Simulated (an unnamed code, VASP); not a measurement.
## Li2O in VASP and in the unnamed code

INCAR

```
ALGO = Normal ; EDIFF = 1E-6
ENCUT = 750 ; GGA = PE
GGA_COMPAT = False ; ISIF = 2
ISMEAR = 0 ; LASPH = True
LCHARG = False ; LREAL = False
LWAVE = False ; NBANDS = 13
NELM = 120 ; PREC = Accurate
SIGMA = 0.05
```

KPOINTS

```
k-points
0
Gamma
  8 8 8
```

The input POSCAR:

```
Li2O
1.0
    0.0000000000      2.2517625000      2.2517625000
    2.3095000000     -0.0577375000      2.3095000000
    2.3095000000      2.3095000000     -0.0577375000
Li O
2 1
Direct
    0.2500000000      0.2500000000      0.2500000000
    0.7500000000      0.7500000000      0.7500000000
    0.0000000000      0.0000000000      0.0000000000
```

Input for the unnamed code:

```yaml
crystal:
  lattice:
    - [0.0, 2.2517625, 2.2517625]
    - [2.3095, -0.0577375, 2.3095]
    - [2.3095, 2.3095, -0.0577375]
  atoms:
    - { symbol: Li, position: [0.25, 0.25, 0.25] }
    - { symbol: Li, position: [0.75, 0.75, 0.75] }
    - { symbol: O, position: [0.0, 0.0, 0.0] }
basis:
  ecutwfc: 420
kpoints:
  mp_grid: { grid: [8, 8, 8] }
hamiltonian:
  xc: pbe
scf:
  occupations: { method: gaussian, width: 0.05 }
output:
  forces: true
  stress: true
  eigenvalues: true
```

Change from the starting cell: strain -0.0500 x Voigt [0, 0, 0, 1, 0, 0], atoms carried along.

Alike in both runs: task single point; functional PBE; k mesh 8 × 8 × 8; occupations gaussian, width 0.05 eV; no spin polarisation.

```csv
,VASP,unnamed code
version,VASP 6.6.1,unnamed code
potentials or method,"VASP PAW PBE potentials, release 64 (Li_sv, O), cutoff 750 eV","scalar-relativistic, plane waves, PAW"
valence electrons in the cell,12,12
```

```tsv
	VASP	unnamed code	unnamed code less VASP
gap on the k mesh at the Fermi level (eV)	4.91	4.92	+0.012
least direct gap on the mesh (eV)	5.17	5.17	-0.001
pressure (GPa)	0.3	0.6	+0.32
traceless stress, the component that is largest in VASP (GPa)	2.86	2.82	-0.043
rms of the force components (eV/Å)	0.005	0.002	-0.0030
```

Atom by atom the forces differ by 0.003 eV/Å (rms over components).

Cost of the runs:

|  | VASP | unnamed code |
| --- | --- | --- |
| wall time | not given | 2 s |
| run on | 1 core | 1 thread |
| processor | Intel Xeon Platinum 8488C (Sapphire Rapids) | Arm Neoverse V1 |
| launch command | `mpirun -np 1 vasp_std > vasp.out` | `dft run input.yaml --threads 1 --pin off --max-ram 2560MiB --backend cpu --events-out ev --progress --plain --runs-dir out` |

Each time is that of a single run on a shared host, so it is rough. A time includes anything else that the run computed. The unnamed code was a development build.
